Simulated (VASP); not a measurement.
Here is a VASP 6.6.1 calculation.

Contents of INCAR:

```
SYSTEM = MgSe
  PREC = Accurate
  ENCUT = 600
  EDIFF = 1E-6
  ISMEAR = 0
  SIGMA = 0.02
  LREAL = .FALSE.
  LASPH = .TRUE.
  NELM = 120
  ALGO = Normal
  ISIF = 2
  LWAVE = .FALSE.
  LCHARG = .FALSE.
  GGA = PS
  NBANDS = 11
  GGA_COMPAT = .FALSE.
```

File KPOINTS:

```
Automatic mesh
0
G
  8 8 8
  0 0 0
```

The input POSCAR:

```
MgSe
1.0
    0.0000000000      2.9684320545      2.9684320545
    2.9684320545      0.0000000000      2.9684320545
    2.9684320545      2.9684320545      0.0000000000
Mg Se
1 1
Direct
    0.0000000000      0.0000000000      0.0000000000
    0.2500000000      0.2500000000      0.2500000000
```

Potentials or basis: VASP PAW PBE potentials, release 64 (Mg, Se).

Command:

```sh
$ cat potpaw_PBE.64/Mg/POTCAR potpaw_PBE.64/Se/POTCAR > POTCAR
$ mpirun -np 1 vasp_std > vasp.out
```

Q: Estimate the band gap on the k mesh.

A: 2.52 eV, direct.

Q: What does it give for the pressure?

A: 0.0 GPa.

Caveat: the PAW data sets were made with another functional, which shifts forces and pressure a little.

Time and hardware: the PBEsol single point behind this (2 atoms in its input) took 22 s (wall time) on one MPI rank of AMD EPYC 9R45 (Zen 5). The host was shared, so the time is rough.
